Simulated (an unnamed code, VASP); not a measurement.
## C in VASP and in the unnamed code

INCAR

```
ALGO = Normal
EDIFF = 1E-6
ENCUT = 600
GGA_COMPAT = False
ISIF = 2
ISMEAR = 0
LASPH = True
LCHARG = False
LREAL = False
LWAVE = False
NBANDS = 11
NELM = 120
PREC = Accurate
SIGMA = 0.1
```

KPOINTS

```
k-points
0
Gamma
  8 8 8
```

File POSCAR:

```
C
1.0
    0.0000000000      1.7800000000      1.7800000000
    1.7800000000      0.0000000000      1.7800000000
    1.7800000000      1.7800000000      0.0000000000
C
2
Direct
    0.0000000000      0.0000000000      0.0000000000
    0.2500000000      0.2500000000      0.2500000000
```

Input for the unnamed code:

```yaml
crystal:
  lattice:
    - [0.0, 1.78, 1.78]
    - [1.78, 0.0, 1.78]
    - [1.78, 1.78, 0.0]
  atoms:
    - { symbol: C, position: [0.0, 0.0, 0.0] }
    - { symbol: C, position: [0.25, 0.25, 0.25] }
basis:
  ecutwfc: 420
kpoints:
  mp_grid: { grid: [8, 8, 8] }
hamiltonian:
  xc: lda
  pseudopotentials: { kind: paw, paw: { folder: soft_1 } }
scf:
  occupations: { method: gaussian, width: 0.1 }
output:
  forces: true
  stress: true
  eigenvalues: true
```

Alike in both runs: task single point; functional LDA; k mesh 8 × 8 × 8; occupations gaussian, width 0.1 eV; no spin polarisation.

```csv
,VASP,unnamed code
version,VASP 6.6.1,unnamed code
potentials or method,"VASP PAW LDA potentials, release 64 (C), cutoff 600 eV","scalar-relativistic, plane waves, PAW"
valence electrons in the cell,8,8
```

VASP gave:

| Property | Result |
| --- | --- |
| gap on the k mesh at the Fermi level (eV) | 4.11 |
| least direct gap on the mesh (eV) | 5.56 |
| pressure (GPa) | -9.9 |

Task: What did the unnamed code give for the same quantities?

Result: gap on the k mesh at the Fermi level (eV): 4.12; least direct gap on the mesh (eV): 5.56; pressure (GPa): -10.8.

LDA's correlation is that of Perdew and Zunger in VASP and of Perdew and Wang (1992) in the unnamed code.

Time and hardware:

|  | VASP | unnamed code |
| --- | --- | --- |
| wall time | not given | 0.61 s |
| run on | 1 core | 4 threads |
| processor | AMD EPYC 7R13 | Arm Neoverse V2 |
| launch command | `mpirun -np 1 vasp_std > vasp.out` | `dft run input.yaml --threads 4 --pin off --max-ram 10240MiB --backend cpu --events-out ev --progress --plain --runs-dir out` |

Each run was timed once on a host shared with other jobs, which can slow it. A time includes anything else that the run computed. The unnamed code was a development build. These times show the scale of the cost.
